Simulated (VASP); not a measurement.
# Sb2PdN4 (I4/mmm) in VASP: single point with r2SCAN+rVV10

Aim: the single point of Sb2PdN4 with r2SCAN+rVV10.

All numbers are computed with VASP 6.6.1; they aren't measurements. Logs are shortened: lines on timing, memory, paths and dates and some standing lists are left out, and cuts for length are marked.

**1. The cell of the first run**

Symmetry: I4/mmm, No. 139, tetragonal system. The conventional cell has a = 5.994 Å, b = 5.994 Å, c = 6.092 Å, α = 90.00°, β = 90.00°, γ = 90.00°. Sb (site symmetry mmm) has 4 N at 2.13 Å within 2.8 Å. Within 2.6 Å of Pd (site symmetry 4/mmm) lie 4 N at 1.93 Å. Within 2.6 Å of N (site symmetry m2m) lie 1 Pd at 1.93 Å and 2 Sb at 2.13 Å.

**2. Single point, r2SCAN+rVV10**

The input, POSCAR:

```
Sb2PdN4
1.0
   -2.9969892338      2.9969892338      3.0457772832
    2.9969892338     -2.9969892338      3.0457772832
    2.9969892338      2.9969892338     -3.0457772832
Sb Pd N
2 1 4
Direct
    0.5000000000      0.0000000000      0.5000000000
    0.0000000000      0.5000000000      0.5000000000
    0.0000000000      0.0000000000      0.0000000000
    0.7717874746      0.2282009533      0.0000000000
    0.2282125254      0.2282125254      0.4564134787
    0.2282009533      0.7717874746      0.0000000000
    0.7717990467      0.7717990467      0.5435865213
```

The input, INCAR.step1:

```
SYSTEM = Sb2PdN4
  ALGO = Normal
  EDIFF = 1E-4
  ENCUT = 520
  GGA = PE
  ISMEAR = -1
  LASPH = .True.
  LCHARG = .False.
  LREAL = .False.
  LWAVE = .True.
  NBANDS = 29
  NELM = 60
  PREC = Accurate
  SIGMA = 0.03
```

The input, INCAR.step2:

```
SYSTEM = Sb2PdN4
  ALGO = Normal
  BPARAM = 11.95
  CPARAM = 0.0093
  EDIFF = 1E-6
  ENCUT = 520
  ISIF = 2
  ISMEAR = -1
  ISTART = 1
  IVDW_NL = 2
  LASPH = .True.
  LCHARG = .False.
  LMIXTAU = .True.
  LREAL = .False.
  LUSE_VDW = .True.
  LWAVE = .False.
  METAGGA = R2SCAN
  NBANDS = 29
  NELM = 60
  PREC = Accurate
  SIGMA = 0.03
```

The input, KPOINTS:

```
k-points
0
Gamma
  8 8 8
  0 0 0
```

Potentials or basis: VASP PAW PBE potentials, release 64 (Sb, Pd, N).

On the command line:

```sh
> cat potpaw_PBE.64/Sb/POTCAR potpaw_PBE.64/Pd/POTCAR potpaw_PBE.64/N/POTCAR > POTCAR
> cp INCAR.step1 INCAR
> mpirun -np 1 vasp_std > vasp.out
> cp INCAR.step2 INCAR
> mpirun -np 1 vasp_std > vasp.out
```

OUTCAR:

```text
SYSTEM = Sb2PdN4
   BPARAM = 11.95
   EDIFF = 1E-6
   ENCUT = 520
   ISIF = 2
   ISMEAR = -1
   ISTART = 1
   IVDW_NL = 2
   LASPH = .True.
   LREAL = .False.
   METAGGA = R2SCAN
   NELM = 60
   PREC = Accurate

 ion  position               nearest neighbor table
   1  0.500  0.000  0.500-   4 2.13   5 2.13   7 2.13   6 2.13   3 3.00   3 3.00   2 3.05   2 3.05

   2  0.000  0.500  0.500-   5 2.13   6 2.13   7 2.13   4 2.13   3 3.00   3 3.00   1 3.05   1 3.05

   3  0.000  0.000  0.000-   4 1.93   5 1.93   6 1.93   7 1.93   1 3.00   2 3.00   2 3.00   1 3.00

   4  0.772  0.228  0.000-   3 1.93   2 2.13   1 2.13
   5  0.228  0.228  0.456-   3 1.93   2 2.13   1 2.13
   6  0.228  0.772  0.000-   3 1.93   1 2.13   2 2.13
   7  0.772  0.772  0.544-   3 1.93   2 2.13   1 2.13

  LATTYP: Found a body centered tetragonal cell.
 ALAT       =     5.9939784676
 C/A-ratio  =     1.0162790206

  Lattice vectors:

 A1 = (  -2.9969892338,   2.9969892338,   3.0457772832)
 A2 = (   2.9969892338,  -2.9969892338,   3.0457772832)
 A3 = (   2.9969892338,   2.9969892338,  -3.0457772832)

Analysis of symmetry for initial positions (statically):
=====================================================================
 Subroutine PRICEL returns:
 Original cell was already a primitive cell.

 Routine SETGRP: Setting up the symmetry group for a
 body centered tetragonal supercell.

 Subroutine GETGRP returns: Found  8 space group operations
 (whereof  8 operations were pure point group operations)
 out of a pool of 16 trial point group operations.

The static configuration has the point symmetry D_2d.

Analysis of symmetry for dynamics (positions and initial velocities):
=====================================================================
 Subroutine PRICEL returns:
 Original cell was already a primitive cell.

 Routine SETGRP: Setting up the symmetry group for a
 body centered tetragonal supercell.

 Subroutine GETGRP returns: Found  8 space group operations
 (whereof  8 operations were pure point group operations)
 out of a pool of 16 trial point group operations.

The dynamic configuration has the point symmetry D_2d.

 Subroutine INISYM returns: Found  8 space group operations
 (whereof  8 operations are pure point group operations),
 and found     1 'primitive' translations

[... 105 lines left out ...]
   LREAL  =      F    real-space projection
   EDIFFG = 0.1E-04   stopping-criterion for IOM
   NSW    =      0    number of steps for IOM
   IBRION =     -1    ionic relax: 0-MD 1-quasi-New 2-CG
   NFREE  =      0    steps in history (QN), initial steepest desc. (CG)
   ISIF   =      2    stress and relaxation
   ISYM   =      2    0-nonsym 1-usesym 2-fastsym
   POTIM  = 0.5000    time-step for ionic-motion
   TEBEG  =    0.0;   TEEND  =   0.0 temperature during run
   PSTRESS=    0.0 pullay stress
   NELECT =      40.0000    total number of electrons
   NUPDOWN=      -1.0000    fix difference up-down
   EMIN   =  10.00;   EMAX   =-10.00  energy-range for DOS
   EFERMI =   0.00;   METHOD = LEGACY
   ISMEAR =    -1;   SIGMA  =   0.03  broadening in eV -4-tet -1-fermi 0-gaus
   EFERMI_NEDOS =   21; number of points for ismear=-14 and -15
   IALGO  =     38    algorithm
   IMIX   =      4    mixing-type and parameters
     AMIX     =   0.40;   BMIX     =  1.00
     AMIX_MAG =   1.60;   BMIX_MAG =  1.00
  volume/ion in A,a.u.               =      15.63       105.49
  Fermi-wavevector in a.u.,A,eV,Ry     =   1.170537  2.211995 18.642132  1.370158
  Thomas-Fermi vector in A             =   2.306994
   LORBIT       =      0    0 simple, 1 ext, 2 COOP (PROOUT), +10 PAW based schemes
   METAGGA = R2SCAN    functional components
   LHFCALC =     F    Hartree Fock is set to
   AEXX    =    0.0000 exact exchange contribution
   IVDW_NL    =     2    kernel type
   BPARAM     =11.9500
   IVDW    =     0    specifies the selected vdW correction
   LEPSILON=     F    determine dielectric tensor
   LRPA    =     F    only Hartree local field effects (RPA)
 non-spin polarized calculation
  energy-cutoff  :      520.00
  volume of cell :      109.43
 maximum number of plane-waves:      2972
   NGX = 19   NGY = 19   NGZ = 19

 number of electron      39.9999999 magnetization

 Free energy of the ion-electron system (eV)
  ---------------------------------------------------
  ext. energy  EPLUGINS =         0.00000000
  ---------------------------------------------------
  free energy    TOTEN  =      -101.42517074 eV

  energy without entropy =     -101.41548032  energy(sigma->0) =     -101.42032553

 E-fermi :   5.5572     XC(G=0): -10.9217

 val. band max:        5.5477998085   @ k =   0.1250   0.0000  -0.0000
 cond. band min:       5.5774126135   @ k =   0.2500   0.0000  -0.0000
 fundamental gap:      0.0296128050
 Fermi energy:         5.5571690966

 k-point     1 :       0.0000    0.0000    0.0000
  band No.  band energies     occupation
      1     -11.7723      2.00000
      2      -9.1589      2.00000
      3      -9.1589      2.00000
      4      -9.0671      2.00000
      5      -5.0295      2.00000
      6      -1.5459      2.00000
[... 757 lines left out ...]
     28      12.7130      0.00000
     29      13.2242      0.00000

 [... further k-points ...]

------------------------ aborting loop because EDIFF is reached ----------------------------------------

  FORCE on cell =-STRESS in cart. coord.  units (eV):
  Direction    XX          YY          ZZ          XY          YZ          ZX
  --------------------------------------------------------------------------------------
  -------------------------------------------------------------------------------------
  Total        0.5507269      0.5507269      0.0332212      0.0000000      0.0000000      0.0000000
  in kB        8.0634030      8.0634030      0.4864040      0.0000000      0.0000000      0.0000000
  external PRESSURE =       5.5377367 kB  Pullay stress =       0.0000000 kB

 VOLUME and BASIS-vectors are now :
 -----------------------------------------------------------------------------
  energy-cutoff  :      520.00
  volume of cell :      109.43
      direct lattice vectors                 reciprocal lattice vectors
    -2.996989234  2.996989234  3.045777283     0.000000000  0.166834099  0.164161708
     2.996989234 -2.996989234  3.045777283     0.166834099  0.000000000  0.164161708
     2.996989234  2.996989234 -3.045777283     0.166834099  0.166834099  0.000000000

 POSITION                                       TOTAL-FORCE (eV/Angst)
 -----------------------------------------------------------------------------------
      0.00000      2.99699      0.00000        -0.000000      0.000000      0.000000
      2.99699      0.00000      0.00000        -0.000000     -0.000000      0.000000
      0.00000      0.00000      0.00000         0.000000     -0.000000     -0.000000
     -1.62912      1.62912      3.04574        -0.000075      0.000075      0.000114
      1.36787      1.36787      0.00004        -0.000075     -0.000075     -0.000114
      1.62912     -1.62912      3.04574         0.000075     -0.000075      0.000114
      1.62912      1.62912      3.04581         0.000075      0.000075     -0.000114
 -----------------------------------------------------------------------------------
    total drift:                                0.000000      0.000000      0.000000

  FREE ENERGIE OF THE ION-ELECTRON SYSTEM (eV)
  ---------------------------------------------------
  free  energy   TOTEN  =      -101.4251707372 eV

  energy  without entropy=     -101.4154803210  energy(sigma->0) =     -101.42032553
```

OSZICAR.step1:

```text
N       E                     dE             d eps       ncg     rms          rms(c)
DAV:   1     0.261120544877E+03    0.26112E+03   -0.17639E+04  3422   0.122E+03
DAV:   2    -0.217951235739E+02   -0.28292E+03   -0.27332E+03  4312   0.269E+02
DAV:   3    -0.464991899703E+02   -0.24704E+02   -0.24147E+02  4172   0.861E+01
DAV:   4    -0.470105749811E+02   -0.51139E+00   -0.50925E+00  4120   0.136E+01
DAV:   5    -0.470209560777E+02   -0.10381E-01   -0.10377E-01  4204   0.184E+00    0.302E+01
DAV:   6    -0.460332892893E+02    0.98767E+00   -0.16878E+02  3715   0.729E+01    0.346E+01
DAV:   7    -0.388771360353E+02    0.71562E+01   -0.18455E+01  3572   0.434E+01    0.837E+00
DAV:   8    -0.383998077826E+02    0.47733E+00   -0.49737E+00  3905   0.178E+01    0.450E+00
DAV:   9    -0.383677999371E+02    0.32008E-01   -0.83070E-01  3782   0.766E+00    0.126E+00
DAV:  10    -0.383599533347E+02    0.78466E-02   -0.52974E-02  4214   0.185E+00    0.532E-01
DAV:  11    -0.383593672252E+02    0.58611E-03   -0.85003E-03  3858   0.727E-01    0.270E-01
DAV:  12    -0.383596619193E+02   -0.29469E-03   -0.13354E-03  4028   0.209E-01    0.605E-02
DAV:  13    -0.383596408089E+02    0.21110E-04   -0.17036E-04  2735   0.798E-02
   1 F= -.38359641E+02 E0= -.38354433E+02  d E =-.104149E-01
```

Wall time 30 min (1 thread of AMD EPYC, shared host); peak memory 0.57 GiB.

What came out:

```yaml
Free_energy: -101.4252 eV
Pressure: 0.6 GPa
Band_gap_on_the_k_mesh: zero (bands 20 and 21 overlap by 1.43 eV)
```

Levels at points of the mesh, in eV from the Fermi level:
```csv
k point,band 16,band 17,band 18,band 19,band 20,band 21,band 22,band 23,band 24,band 25
"(0.00, 0.00, 0.00)",-1.63,-1.63,-1.42,-1.28,-0.72,-0.72,-0.02,4.76,5.49,5.62
"(0.50, 0.00, 0.00)",-2.07,-1.37,-1.12,-1.06,-0.05,0.05,0.45,2.93,3.02,3.93
"(0.50, 0.50, 0.00)",-2.00,-1.76,-1.67,-0.42,0.44,0.52,0.96,2.83,3.09,5.42
"(0.50, 0.50, 0.50)",-1.89,-1.53,-1.41,-1.41,0.70,0.82,0.82,2.77,3.93,3.93
```

Caveat: the PAW data sets were made with another functional, which shifts forces and pressure a little; spin-orbit coupling is left out, which moves the levels of the heavy elements.

The gap in the log of VASP goes by the Fermi energy; the results here count the filled bands.